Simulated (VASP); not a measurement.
# HfH3 in VASP: further runs, part 2 of 2

VASP 6.6.1. Earlier steps stand in the parts before.

## 4. Single point, PBEsol

The input, INCAR:

```
PREC = Accurate
ENCUT = 520
EDIFF = 1E-6
ISMEAR = 1
SIGMA = 0.05
LREAL = False
LASPH = True
NELM = 80
ALGO = Normal
ISIF = 2
LWAVE = False
LCHARG = False
GGA = PS
NBANDS = 23
```

The input, KPOINTS:

```
regular mesh
0
Gamma
  2 2 3
```

The input, POSCAR:

```
HfH3
1.0
    4.7492681100      0.0000000000      0.0000000000
   -2.3746340600      4.1129868400      0.0000000000
    0.0000000000      0.0000000000      3.2032700000
Hf H
2 6
Direct
    0.6662618282      0.3321017191      0.2492200158
    0.3337215335      0.6677315311      0.7509560543
    0.3622595339      0.1868518014      0.7407408679
    0.8215823988      0.1777958521      0.7324081329
    0.8209671606      0.6618885754      0.7582838787
    0.6379062919      0.8131749821      0.2628417211
    0.1882664462      0.8295555354      0.2342540591
    0.1719617121      0.3602472018      0.2402563630
```

Potentials or basis: VASP PAW PBE potentials, release 64 (Hf_pv, H).

The run is started by

```bash
$ cat potpaw_PBE.64/Hf_pv/POTCAR potpaw_PBE.64/H/POTCAR > POTCAR
$ mpirun -np 1 vasp_std > vasp.out
```

OUTCAR:

```text
PREC = Accurate
   ENCUT = 520
   EDIFF = 1E-6
   ISMEAR = 1
   LREAL = False
   LASPH = True
   NELM = 80
   ISIF = 2
   GGA = PS

 ion  position               nearest neighbor table
   1  0.666  0.332  0.249-   4 2.00   3 2.01   3 2.05   5 2.08   4 2.09   5 2.12   7 2.33   8 2.34
                             6 2.36   2 3.16   2 3.17   2 3.18   2 3.18   2 3.18   2 3.18
   2  0.334  0.668  0.751-   7 2.00   6 2.00   8 2.01   6 2.06   8 2.07   7 2.08   5 2.33   3 2.35
                             4 2.37   1 3.16   1 3.17   1 3.18   1 3.18   1 3.18   1 3.18
   3  0.362  0.187  0.741-   1 2.01   1 2.05   2 2.35
   4  0.822  0.178  0.732-   1 2.00   1 2.09   2 2.37
   5  0.821  0.662  0.758-   1 2.08   1 2.12   2 2.33
   6  0.638  0.813  0.263-   2 2.00   2 2.06   1 2.36
   7  0.188  0.830  0.234-   2 2.00   2 2.08   1 2.33
   8  0.172  0.360  0.240-   2 2.01   2 2.07   1 2.34

  LATTYP: Found a hexagonal cell.
 ALAT       =     4.7492681100
 C/A-ratio  =     0.6744765563

  Lattice vectors:
[... 178 lines left out ...]
 cond. band min:       3.8392705010   @ k =   0.0000   0.0000   0.0000
 fundamental gap:      0.1538274670
 Fermi energy:         3.7962312683

 k-point     1 :       0.0000    0.0000    0.0000
  band No.  band energies     occupation
      1     -27.0893      2.00000
      2     -27.0793      2.00000
      3     -26.7995      2.00000
      4     -26.6902      2.00000
      5     -26.6821      2.00000
      6     -26.5666      2.00000
[... 197 lines left out ...]
     22      11.3579      0.00000
     23      11.5568      0.00000

------------------------ aborting loop because EDIFF is reached ----------------------------------------

  FORCE on cell =-STRESS in cart. coord.  units (eV):
  Direction    XX          YY          ZZ          XY          YZ          ZX
  --------------------------------------------------------------------------------------
  -------------------------------------------------------------------------------------
  Total       -0.2947332     -0.7235160     -2.6508257      0.1764966     -0.4247936     -0.2751489
  in kB       -7.5467864    -18.5259786    -67.8756809      4.5192810    -10.8770471     -7.0453220
  external PRESSURE =     -31.3161486 kB  Pullay stress =       0.0000000 kB

 VOLUME and BASIS-vectors are now :
 -----------------------------------------------------------------------------
  energy-cutoff  :      520.00
  volume of cell :       62.57
      direct lattice vectors                 reciprocal lattice vectors
     4.749268110  0.000000000  0.000000000     0.210558759  0.121566156  0.000000000
    -2.374634060  4.112986840  0.000000000     0.000000000  0.243132312  0.000000000
     0.000000000  0.000000000  3.203270000     0.000000000  0.000000000  0.312180990

 POSITION                                       TOTAL-FORCE (eV/Angst)
 -----------------------------------------------------------------------------------
      2.37564      1.36593      0.79832         0.033509      0.355001     -0.221804
     -0.00069      2.74637      2.40552         0.021351     -0.079004     -0.184745
      1.27676      0.76852      2.37279        -0.059316      0.015826      0.105783
      3.47972      0.73127      2.34610        -0.083239      0.052327      0.300705
      2.32725      2.72234      2.42899         0.119791     -0.407874     -0.138198
      1.09860      3.34458      0.84195         0.018285      0.039214     -0.265900
     -1.07576      3.41195      0.75038        -0.013205      0.023400      0.276287
     -0.03876      1.48169      0.76961        -0.037176      0.001111      0.127872
 -----------------------------------------------------------------------------------
    total drift:                               -0.000007      0.000060      0.000101

  FREE ENERGIE OF THE ION-ELECTRON SYSTEM (eV)
  ---------------------------------------------------
  free  energy   TOTEN  =       -43.1784723697 eV

  energy  without entropy=      -43.1788255017  energy(sigma->0) =      -43.17859008
```

stdout:

```text
POSCAR found type information on POSCAR HfH
 POSCAR found :  2 types and       8 ions
 scaLAPACK will be used
 -----------------------------------------------------------------------------
|                                                                             |
|                                                                             |
|     You enforced a specific xc type in the INCAR file but a different       |
|     I HOPE YOU KNOW WHAT YOU ARE DOING!                                     |
|                                                                             |
 -----------------------------------------------------------------------------

 LDA part: xc-table for (Slater+PW92), standard interpolation
 POSCAR, INCAR and KPOINTS ok, starting setup
 FFT: planning ... GRIDC
 FFT: planning ... GRID_SOFT
 FFT: planning ... GRID
 WAVECAR not read
 entering main loop
```

Run time: 12 s. Hardware: 1 thread of AMD EPYC 7R13 (Zen 3), shared host; peak memory 0.14 GiB.

Results:

| Item | Value |
| --- | --- |
| Free energy | -43.1785 eV |
| Pressure | -3.1 GPa |
| Largest force | 0.447 eV/Å |
| Band gap on the k mesh | zero (band 13 reaches 6.09 eV, above the bottom of band 14 at 3.64 eV) |

Forces on the atoms (eV/Å):
```
Hf   0.034  0.355 -0.222
Hf   0.021 -0.079 -0.185
H   -0.059  0.016  0.106
H   -0.083  0.052  0.301
H    0.120 -0.408 -0.138
H    0.018  0.039 -0.266
H   -0.013  0.023  0.276
H   -0.037  0.001  0.128
```

Levels at points of the mesh, in eV from the Fermi level:
| k point | band 9 | band 10 | band 11 | band 12 | band 13 | band 14 | band 15 | band 16 | band 17 | band 18 |
| --- | --- | --- | --- | --- | --- | --- | --- | --- | --- | --- |
| (0.00, 0.00, 0.00) | -5.12 | -5.06 | -2.15 | -2.01 | 0.04 | 1.68 | 1.70 | 3.29 | 3.32 | 4.17 |
| (0.50, 0.00, 0.00) | -6.12 | -4.17 | -1.30 | -1.00 | -0.23 | -0.14 | 1.21 | 1.60 | 2.88 | 3.55 |
| (0.00, 0.50, 0.00) | -6.04 | -4.18 | -1.48 | -1.07 | -0.24 | -0.11 | 1.22 | 1.59 | 3.19 | 3.60 |
| (0.50, 0.50, 0.00) | -6.09 | -4.23 | -1.36 | -0.99 | -0.18 | -0.15 | 1.21 | 1.58 | 3.08 | 3.53 |

Caveat: the k points lie up to 0.76 Å⁻¹ apart; the PAW data sets were made with another functional, which shifts forces and pressure a little; spin-orbit coupling is left out, which moves the levels of the heavy elements.

## 5. Molecular dynamics, PBEsol

The input, INCAR:

```
ALGO = Normal
ANDERSEN_PROB = 0.0
EDIFF = 1E-5
ENCUT = 520
GGA = PS
IBRION = 0
ISIF = 2
ISMEAR = 1
ISYM = 0
LASPH = T
LCHARG = F
LREAL = F
LWAVE = F
MDALGO = 1
NBANDS = 23
NELM = 100
NELMIN = 4
NSW = 20
POTIM = 0.5
PREC = Accurate
RANDOM_SEED = 774 0 0
SIGMA = 0.05
TEBEG = 100.0
TEEND = 100.0
```

The input, KPOINTS:

```
k-points
0
Gamma
  2 2 3
```

The input, POSCAR:

```
HfH3
1.0
    4.7492681100      0.0000000000      0.0000000000
   -2.3746340600      4.1129868400      0.0000000000
    0.0000000000      0.0000000000      3.2032700000
Hf H
2 6
Direct
    0.6666666707      0.3333333301      0.2500000000
    0.3333333314      0.6666666699      0.7500000000
    0.3620359995      0.1810179996      0.7500000000
    0.8189820004      0.1810179996      0.7500000000
    0.8189820009      0.6379639984      0.7500000000
    0.6379639993      0.8189819980      0.2500000000
    0.1810180005      0.8189819980      0.2500000000
    0.1810179999      0.3620359991      0.2500000000
```

Potentials or basis: VASP PAW PBE potentials, release 64 (Hf_pv, H).

The run is started by

```bash
$ cat potpaw_PBE.64/Hf_pv/POTCAR potpaw_PBE.64/H/POTCAR > POTCAR
$ mpirun -np 1 vasp_std > vasp.out
```

OUTCAR:

```text
EDIFF = 1E-5
   ENCUT = 520
   GGA = PS
   IBRION = 0
   ISIF = 2
   ISMEAR = 1
   ISYM = 0
   LASPH = T
   LREAL = F
   NELM = 100
   NELMIN = 4
   NSW = 20
   POTIM = 0.5
   PREC = Accurate
   TEBEG = 100.0

 ion  position               nearest neighbor table
   1  0.667  0.333  0.250-   4 2.03   4 2.03   5 2.03   5 2.03   3 2.03   3 2.03   8 2.38   6 2.38
                             7 2.38   7 2.38   6 2.38   8 2.38   2 3.18   2 3.18   2 3.18   2 3.18
   2  0.333  0.667  0.750-   7 2.03   7 2.03   6 2.03   6 2.03   8 2.03   8 2.03   5 2.38   3 2.38
                             4 2.38   4 2.38   3 2.38   5 2.38   1 3.18   1 3.18   1 3.18   1 3.18
   3  0.362  0.181  0.750-   1 2.03   1 2.03   2 2.38   2 2.38
   4  0.819  0.181  0.750-   1 2.03   1 2.03   2 2.38   2 2.38
   5  0.819  0.638  0.750-   1 2.03   1 2.03   2 2.38   2 2.38
   6  0.638  0.819  0.250-   2 2.03   2 2.03   1 2.38   1 2.38
   7  0.181  0.819  0.250-   2 2.03   2 2.03   1 2.38   1 2.38
   8  0.181  0.362  0.250-   2 2.03   2 2.03   1 2.38   1 2.38

IMPORTANT INFORMATION: All symmetrisations will be switched off!
NOSYMM: (Re-)initialisation of all symmetry stuff for point group C_1.

----------------------------------------------------------------------------------------

                                     Primitive cell

  volume of cell :      62.5716

  direct lattice vectors                    reciprocal lattice vectors
     4.749268110  0.000000000  0.000000000     0.210558759  0.121566156  0.000000000
    -2.374634060  4.112986840  0.000000000     0.000000000  0.243132312  0.000000000
     0.000000000  0.000000000  3.203270000     0.000000000  0.000000000  0.312180990

  length of vectors
     4.749268110  4.749268119  3.203270000     0.243132313  0.243132312  0.312180990

  position of ions in fractional coordinates (direct lattice)
     0.666666671  0.333333330  0.250000000
     0.333333331  0.666666670  0.750000000
     0.362036000  0.181018000  0.750000000
     0.818982000  0.181018000  0.750000000
     0.818982001  0.637963998  0.750000000
     0.637963999  0.818981998  0.250000000
     0.181018001  0.818981998  0.250000000
     0.181018000  0.362035999  0.250000000

  ion indices of the primitive-cell ions
   primitive index   ion index
                 1           1
                 2           2
                 3           3
                 4           4
                 5           5
                 6           6
                 7           7
                 8           8

----------------------------------------------------------------------------------------

 KPOINTS: k-points

Automatic generation of k-mesh.
 Grid dimensions read from file:
 generate k-points for:    2    2    3

 Generating k-lattice:

  Cartesian coordinates                     Fractional coordinates (reciprocal lattice)
     0.105279380  0.060783078  0.000000000     0.500000000  0.000000000  0.000000000
     0.000000000  0.121566156  0.000000000     0.000000000  0.500000000  0.000000000
     0.000000000  0.000000000  0.104060330     0.000000000  0.000000000  0.333333333

  Length of vectors
     0.121566156  0.121566156  0.104060330

  Shift w.r.t. Gamma in fractional coordinates (k-lattice)
     0.000000000  0.000000000  0.000000000

 Subroutine IBZKPT returns following result:
 ===========================================

 Found      8 irreducible k-points:

 Following reciprocal coordinates:
            Coordinates               Weight
  0.000000  0.000000  0.000000      1.000000
  0.500000  0.000000  0.000000      1.000000
  0.000000  0.500000  0.000000      1.000000
  0.500000  0.500000  0.000000      1.000000
  0.000000  0.000000  0.333333      2.000000
  0.500000  0.000000  0.333333      2.000000
  0.000000  0.500000  0.333333      2.000000
  0.500000  0.500000  0.333333      2.000000
   k-points           NKPTS =      8   k-points in BZ     NKDIM =      8   number of bands    NBANDS=     23
   number of dos      NEDOS =    301   number of ions     NIONS =      8
   total plane-waves  NPLWV =  31104
   dimension x,y,z NGX =    36 NGY =   36 NGZ =   24
   dimension x,y,z NGXF=    72 NGYF=   72 NGZF=   48
   ions per type =               2   6
   NGX,Y,Z   is equivalent  to a cutoff of  12.60, 12.60, 12.46 a.u.
   NGXF,Y,Z  is equivalent  to a cutoff of  25.20, 25.20, 24.91 a.u.
 SYSTEM =  unknown system
   PREC   = accura    normal or accurate (medium, high low for compatibility)
   ISTART =      0    job   : 0-new  1-cont  2-samecut
   ICHARG =      2    charge: 1-file 2-atom 10-const
   ISPIN  =      1    spin polarized calculation?
   LNONCOLLINEAR =      F non collinear calculations
   LSORBIT =      F    spin-orbit coupling
   LASPH  =      T    aspherical Exc in radial PAW
   ENCUT  =  520.0 eV  38.22 Ry    6.18 a.u.   8.83  8.83  5.96*2*pi/ulx,y,z
   NELM   =    100;   NELMIN=  4; NELMDL= -5     # of ELM steps
   EDIFF  = 0.1E-04   stopping-criterion for ELM
   LREAL  =      F    real-space projection
   EDIFFG = 0.1E-03   stopping-criterion for IOM
   NSW    =     20    number of steps for IOM
   IBRION =      0    ionic relax: 0-MD 1-quasi-New 2-CG
   NFREE  =      0    steps in history (QN), initial steepest desc. (CG)
   ISIF   =      2    stress and relaxation
   ISYM   =      0    0-nonsym 1-usesym 2-fastsym
   POTIM  = 0.5000    time-step for ionic-motion
   TEBEG  =  100.0;   TEEND  = 100.0 temperature during run
   PSTRESS=    0.0 pullay stress
   NELECT =      26.0000    total number of electrons
   NUPDOWN=      -1.0000    fix difference up-down
   EMIN   =  10.00;   EMAX   =-10.00  energy-range for DOS
   EFERMI =   0.00;   METHOD = LEGACY
   ISMEAR =     1;   SIGMA  =   0.05  broadening in eV -4-tet -1-fermi 0-gaus
   EFERMI_NEDOS =   21; number of points for ismear=-14 and -15
   IALGO  =     38    algorithm
   IMIX   =      4    mixing-type and parameters
     AMIX     =   0.40;   BMIX     =  1.00
     AMIX_MAG =   1.60;   BMIX_MAG =  1.00
  volume/ion in A,a.u.               =       7.82        52.78
  Fermi-wavevector in a.u.,A,eV,Ry     =   1.221631  2.308548 20.305099  1.492383
  Thomas-Fermi vector in A             =   2.356807
   LORBIT       =      0    0 simple, 1 ext, 2 COOP (PROOUT), +10 PAW based schemes
   GGA     = PS    functional components
   LHFCALC =     F    Hartree Fock is set to
   AEXX    =    0.0000 exact exchange contribution
   IVDW    =     0    specifies the selected vdW correction
   LEPSILON=     F    determine dielectric tensor
   LRPA    =     F    only Hartree local field effects (RPA)
 molecular dynamics for ions
 non-spin polarized calculation
 Methfessel and Paxton  Order N= 1 SIGMA  =   0.05
  energy-cutoff  :      520.00
  volume of cell :       62.57
 maximum number of plane-waves:      1686
 NGX is ok and might be reduce to    36
   NGX = 17   NGY = 17   NGZ = 11

--------------------------------------- Ionic step        1  -------------------------------------------

 number of electron      25.9999998 magnetization

 Free energy of the ion-electron system (eV)
  ---------------------------------------------------
  ext. energy  EPLUGINS =         0.00000000
  ---------------------------------------------------
  free energy    TOTEN  =       -43.22465085 eV

  energy without entropy =      -43.22552272  energy(sigma->0) =      -43.22494147

------------------------ aborting loop because EDIFF is reached ----------------------------------------

  FORCE on cell =-STRESS in cart. coord.  units (eV):
  Direction    XX          YY          ZZ          XY          YZ          ZX
  --------------------------------------------------------------------------------------
  -------------------------------------------------------------------------------------
  Total       -0.2586748     -0.2588327     -2.1910794      0.0001662      0.0000614      0.0001340
  in kB       -6.6234946     -6.6275369    -56.1036538      0.0042563      0.0015727      0.0034324
  external PRESSURE =     -23.1182284 kB  Pullay stress =       0.0000000 kB
[... 133 lines left out ...]
  ENERGY OF THE ELECTRON-ION-THERMOSTAT SYSTEM (eV)
  ---------------------------------------------------
% ion-electron   TOTEN  =       -43.220616  see above
  kinetic energy EKIN   =         0.085686
  kin. lattice  EKIN_LAT=         0.000000  (temperature   94.70 K)
  nose potential ES     =         0.000000
  nose kinetic   EPS    =         0.000000
  ---------------------------------------------------
  total energy   ETOTAL =       -43.134931 eV

[... ionic steps 4 to 17 ...]

--------------------------------------- Ionic step       18  -------------------------------------------

 number of electron      26.0000000 magnetization

------------------------ aborting loop because EDIFF is reached ----------------------------------------
[... 99 lines left out ...]
--------------------------------------- Ionic step       20  -------------------------------------------

 number of electron      25.9999999 magnetization

 Free energy of the ion-electron system (eV)
  ---------------------------------------------------
  ext. energy  EPLUGINS =         0.00000000
  ---------------------------------------------------
  free energy    TOTEN  =       -43.17664230 eV

  energy without entropy =      -43.17758430  energy(sigma->0) =      -43.17695630

 E-fermi :   3.7844     XC(G=0): -11.0747

 val. band max:        3.7349957818   @ k =   0.5000   0.5000   0.0000
 cond. band min:       3.8354649226   @ k =   0.0000   0.0000   0.0000
 fundamental gap:      0.1004691408
 Fermi energy:         3.7844368114

 k-point     1 :       0.0000    0.0000    0.0000
  band No.  band energies     occupation
      1     -27.0945      2.00000
      2     -27.0712      2.00000
      3     -26.7981      2.00000
      4     -26.6930      2.00000
      5     -26.6788      2.00000
      6     -26.5692      2.00000
[... 238 lines left out ...]
  ENERGY OF THE ELECTRON-ION-THERMOSTAT SYSTEM (eV)
  ---------------------------------------------------
% ion-electron   TOTEN  =       -43.176642  see above
  kinetic energy EKIN   =         0.042319
  kin. lattice  EKIN_LAT=         0.000000  (temperature   46.77 K)
  nose potential ES     =         0.000000
  nose kinetic   EPS    =         0.000000
  ---------------------------------------------------
  total energy   ETOTAL =       -43.134323 eV
```

It took 85 s on 1 thread of AMD EPYC 7R13 (Zen 3), shared host; peak memory 0.16 GiB.

The path:
| step | potential energy change (eV) | largest force (eV/Å) | pressure (GPa) | volume (Å³) | temperature (K) |
| --- | --- | --- | --- | --- | --- |
| 1 | 0.0000 | 0.0640 | -2.31 | 62.57 | 100 |
| 2 | 0.0009 | 0.1089 | -2.25 | 62.57 | 98 |
| 3 | 0.0040 | 0.1627 | -2.18 | 62.57 | 95 |
| 4 | 0.0087 | 0.2175 | -2.12 | 62.57 | 90 |
| 5 | 0.0148 | 0.2713 | -2.06 | 62.57 | 83 |
| 6 | 0.0223 | 0.3264 | -2.01 | 62.57 | 75 |
| 7 | 0.0300 | 0.3778 | -1.96 | 62.57 | 67 |
| 8 | 0.0378 | 0.4239 | -1.92 | 62.57 | 58 |
| 9 | 0.0454 | 0.4636 | -1.90 | 62.57 | 50 |
| 10 | 0.0524 | 0.4960 | -1.88 | 62.57 | 42 |
| 11 | 0.0584 | 0.5204 | -1.89 | 62.57 | 35 |
| 12 | 0.0630 | 0.5363 | -1.90 | 62.57 | 30 |
| 13 | 0.0661 | 0.5435 | -1.94 | 62.57 | 27 |
| 14 | 0.0676 | 0.5418 | -1.99 | 62.57 | 25 |
| 15 | 0.0675 | 0.5314 | -2.05 | 62.57 | 25 |
| 16 | 0.0658 | 0.5129 | -2.13 | 62.57 | 27 |
| 17 | 0.0627 | 0.4869 | -2.21 | 62.57 | 31 |
| 18 | 0.0585 | 0.4608 | -2.30 | 62.57 | 35 |
| 19 | 0.0535 | 0.4330 | -2.41 | 62.57 | 41 |
| 20 | 0.0480 | 0.4033 | -2.52 | 62.57 | 47 |

Caveat: the k points lie up to 0.76 Å⁻¹ apart; the PAW data sets were made with another functional, which shifts forces and pressure a little; spin-orbit coupling is left out, which moves the levels of the heavy elements.
